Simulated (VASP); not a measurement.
Write the native input for VASP 6.6.1 that does the following.

```yaml
Task: relaxation of cell and atoms
Functional: PBE
Potentials_or_basis: VASP PAW PBE potentials, release 64 (Al, Ru_pv)
Cutoff: 600 eV
k_mesh: 12 × 12 × 4
Occupations: gaussian, width 0.1 eV
Spin: no spin polarisation
Dipole_correction: no
Further_INCAR_settings: ALGO = Fast; EDIFF = 1e-06; IBRION = 2; EDIFFG = -0.01; NSW = 100; ISIF = 3
```

The structure of AlRu5 lies in POSCAR:

```
AlRu5
1.0
    2.7563183670      0.0000000000      0.0000000000
   -1.3781591835      2.3870417267      0.0000000000
    0.0000000000      0.0000000000     12.6323957926
Al Ru
1 5
Direct
    0.0000000000      0.0000000000      0.0000000000
    0.3333333333      0.6666666667      0.1654721582
    0.0000000000      0.0000000000      0.3325971088
    0.3333333333      0.6666666667      0.5000000000
    0.3333333333      0.6666666667      0.8345278418
    0.0000000000      0.0000000000      0.6674028912
```

These files were run (other wordings do the same):

INCAR

```
SYSTEM = AlRu5
PREC     = Accurate       ! precision mode
ENCUT    = 600            ! plane-wave cutoff, eV
EDIFF    = 1E-6           ! SCF threshold, eV
ISMEAR   = 0              ! smearing method
SIGMA    = 0.1            ! smearing width, eV
LREAL    = .FALSE.        ! projectors in reciprocal space
LASPH    = .TRUE.         ! aspherical terms in the spheres
NELM     = 80             ! most SCF steps
ALGO     = Fast           ! electronic algorithm
ISIF     = 3              ! what is computed and relaxed
LWAVE    = .FALSE.        ! write WAVECAR
LCHARG   = .FALSE.        ! write CHGCAR
GGA      = PE             ! functional
IBRION   = 2              ! ionic algorithm
NSW      = 100            ! ionic steps
EDIFFG   = -0.01          ! ionic threshold
```

KPOINTS

```
Automatic mesh
0
G
  12 12 4
  0 0 0
```

Potentials or basis: VASP PAW PBE potentials, release 64 (Al, Ru_pv).

Command:

```console
$ cat potpaw_PBE.64/Al/POTCAR potpaw_PBE.64/Ru_pv/POTCAR > POTCAR
$ mpirun -np 1 vasp_std > vasp.out
```

Results of the run:

```json
{
  "Relaxed volume": "13.83 Å³/atom",
  "Relaxed cell": "a = 2.750 Å, b = 2.750 Å, c = 12.674 Å, α = 90.00°, β = 90.00°, γ = 120.00°",
  "Space group after relaxing (to 0.1 Å)": "P-6m2 (No. 187)",
  "Energy gained by relaxing": "0.4 meV/atom",
  "Ionic steps": "8",
  "Pressure after relaxing": "0.0 GPa",
  "Largest force after relaxing": "0.010 eV/Å",
  "Band gap on the k mesh": "zero (an odd number of electrons rules out a gap without spin polarisation)"
}
```

Run time: 37 min on 1 thread of Oxide Virtual Turin-like Processor, with other jobs on the host, peak memory 0.34 GiB.
